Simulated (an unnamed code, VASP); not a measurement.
# One calculation of CuH3, two programs

```
Cu H
1.0
     2.78461    0.00000    0.00000
     0.00000    2.78461    0.00000
     0.00000    0.00000    2.74351
Cu H
1 3
Direct
  0.00000 0.00000 0.00000
  0.00000 0.50000 0.50000
  0.50000 0.00000 0.50000
  0.50000 0.50000 0.00000
```

Alike in both runs: functional PBE; k mesh 16 × 16 × 16; occupations gaussian, width 0.1 eV; no spin polarisation.

The unnamed code relaxed the structure, and its values are those at the end. VASP's run is a single point on that final structure, the one shown.

|  | VASP | unnamed code |
| --- | --- | --- |
| version | VASP 6.6.1 | unnamed code |
| potentials or method | VASP PAW PBE potentials, release 64 (Cu, H) | scalar-relativistic, plane waves, PAW |
| plane-wave cutoff (eV) | 520 | 420 |
| valence electrons in the cell | 14 | 22 |

|  | VASP | unnamed code | unnamed code less VASP |
| --- | --- | --- | --- |
| gap on the k mesh at the Fermi level (eV) | none | none | - |
| pressure (GPa) | 0.1 | 0.0 | -0.10 |

A gap of «none» marks a metal or a gap that the smearing closes. The functional is the same, so the differences come from potentials, cutoffs and numerics. VASP's potentials hold 14 valence electrons a cell and the unnamed code's 22, so a difference there can come from the potentials and not from the codes.

How long it took:

|  | unnamed code | VASP |
| --- | --- | --- |
| wall time | 33 s | not given |
| run on | 1 thread | 1 core |
| processor | Arm Neoverse V2 | Intel Xeon 6975P-C (Granite Rapids) |
| launch command | `dft run input.yaml --threads 1 --pin off --max-ram 2560MiB --backend cpu --events-out ev --progress --plain --runs-dir out` | `mpirun -np 1 vasp_std > vasp.out` |

Each time is that of a single run on a shared host, so it is rough. The unnamed code's time covers its whole relaxation, of 5 steps. The unnamed code was a development build.
